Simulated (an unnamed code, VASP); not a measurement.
One calculation of KHf3O2, two programs

```
K Hf O
1.0
     4.18441    0.00000    0.00000
    -2.09220    3.62380    0.00000
     0.00000    0.00000    8.82970
K Hf O
1 3 2
Direct
  0.00000 0.00000 0.00000
  0.00000 0.00000 0.26738
  0.00000 0.00000 0.73262
  0.00000 0.00000 0.50000
  0.33333 0.66667 0.86807
  0.66667 0.33333 0.13193
```

Alike in both runs: task relaxation of cell and atoms; functional PBE; k mesh 6 × 6 × 2; occupations gaussian, width 0.1 eV; no spin polarisation.

|  | VASP | unnamed code |
| --- | --- | --- |
| version | VASP 6.6.1 | unnamed code |
| potentials or method | VASP PAW PBE potentials, release 64 (K_sv, Hf_pv, O), cutoff 600 eV | scalar-relativistic, plane waves, PAW |
| valence electrons in the cell | 51 | 99 |

```csv
,VASP,unnamed code,unnamed code less VASP
"gap on the k mesh at the Fermi level, each at its own relaxed structure (eV)",none,none,-
relaxed volume (Å³/atom),17.56,17.76,+0.202
relaxed cell length with the largest relative difference (Å),11.925,12.042,+0.1172
```

A gap of «none» marks a metal or a gap that the smearing closes. VASP's potentials hold 51 valence electrons a cell and the unnamed code's 99, so a difference there can come from the potentials and not from the codes.

Neither program's run includes spin-orbit coupling. Noted on VASP's run: the volume moved by over 15 %.

How long it took:

- unnamed code: 169 s of wall time on 1 thread of an Intel Xeon Platinum 8259CL (Skylake/Cascade Lake), started by `dft run input.yaml --threads 1 --pin off --max-ram 2560MiB --backend cpu --events-out ev --progress --plain --runs-dir out`.

Each time is that of a single run on a shared host, so it is rough. The unnamed code's time covers its whole relaxation, of 15 steps. The unnamed code was a development build.
